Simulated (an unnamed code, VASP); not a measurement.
## Two plane-wave programs on B3As2

The input INCAR:

```
SYSTEM = B3As2
PREC     = Accurate       ! precision mode
ENCUT    = 600            ! plane-wave cutoff, eV
EDIFF    = 1E-7           ! SCF threshold, eV
ISMEAR   = 0              ! smearing method
SIGMA    = 0.1            ! smearing width, eV
LREAL    = .FALSE.        ! projectors in reciprocal space
LASPH    = .TRUE.         ! aspherical terms in the spheres
NELM     = 60             ! most SCF steps
ALGO     = Normal         ! electronic algorithm
ISIF     = 3              ! what is computed and relaxed
LWAVE    = .FALSE.        ! write WAVECAR
LCHARG   = .FALSE.        ! write CHGCAR
GGA      = PE             ! functional
IBRION   = 2              ! ionic algorithm
NSW      = 100            ! ionic steps
EDIFFG   = -0.01          ! ionic threshold
```

The input KPOINTS:

```
regular mesh
0
G
  12 12 12
  0 0 0
```

The input POSCAR:

```
B3As2
1.0
    1.5602109390      0.9007882056      6.8035341331
   -1.5602109390      0.9007882056      6.8035341331
    0.0000000000     -1.8015764113      6.8035341331
B As
3 2
Direct
    0.0000000000      0.0000000000      0.0000000000
    0.1692864611      0.1692864611      0.1692864611
    0.8307135389      0.8307135389      0.8307135389
    0.3971484488      0.3971484488      0.3971484488
    0.6028515512      0.6028515512      0.6028515512
```

Input for the unnamed code:

```yaml
crystal:
  lattice:
    - [1.560210939, 0.9007882056, 6.8035341331]
    - [-1.560210939, 0.9007882056, 6.8035341331]
    - [0.0, -1.8015764113, 6.8035341331]
  atoms:
    - { symbol: B, position: [0.0, 0.0, 0.0] }
    - { symbol: B, position: [0.1692864611, 0.1692864611, 0.1692864611] }
    - { symbol: B, position: [0.8307135389, 0.8307135389, 0.8307135389] }
    - { symbol: As, position: [0.3971484488, 0.3971484488, 0.3971484488] }
    - { symbol: As, position: [0.6028515512, 0.6028515512, 0.6028515512] }
basis:
  ecutwfc: 420
kpoints:
  mp_grid: { grid: [12, 12, 12] }
hamiltonian:
  xc: pbe
scf:
  occupations: { method: gaussian, width: 0.1 }
output:
  forces: true
  stress: true
  eigenvalues: true
relax:
  adjacent_minimum: "off"
  f_tol: 0.01
  max_steps: 80
  cell: { stress_tol: 0.05 }
```

Alike in both runs: task relaxation of cell and atoms; functional PBE; k mesh 12 × 12 × 12; occupations gaussian, width 0.1 eV; no spin polarisation.

```csv
,VASP,unnamed code
version,VASP 6.6.1,unnamed code
potentials or method,"VASP PAW PBE potentials, release 64 (B, As)","scalar-relativistic, plane waves, PAW"
plane-wave cutoff (eV),600,420
valence electrons in the cell,19,39
```

|  | VASP | unnamed code | unnamed code less VASP |
| --- | --- | --- | --- |
| gap on the k mesh at the Fermi level, each at its own relaxed structure (eV) | none | none | - |
| relaxed volume (Å³/atom) | 11.56 | 11.55 | -0.003 |
| relaxed length of the cell vector where the two differ most in proportion (Å) | 7.007 | 7.012 | +0.0045 |

A gap of «none» marks a metal or a gap that the smearing closes. VASP's potentials hold 19 valence electrons a cell and the unnamed code's 39, so a difference there can come from the potentials and not from the codes.

Cost of the runs:

- unnamed code: 22 s of wall time on 1 thread of an AMD EPYC 9R45 (Zen 5), started by `dft run input.yaml --threads 1 --pin off --max-ram 2560MiB --backend cpu --events-out ev --progress --plain --runs-dir out`.

Each time is that of a single run on a host shared with other jobs, which can slow it. The unnamed code's time covers its whole relaxation, of 4 steps. The unnamed code was a development build. These times show the scale of the cost.
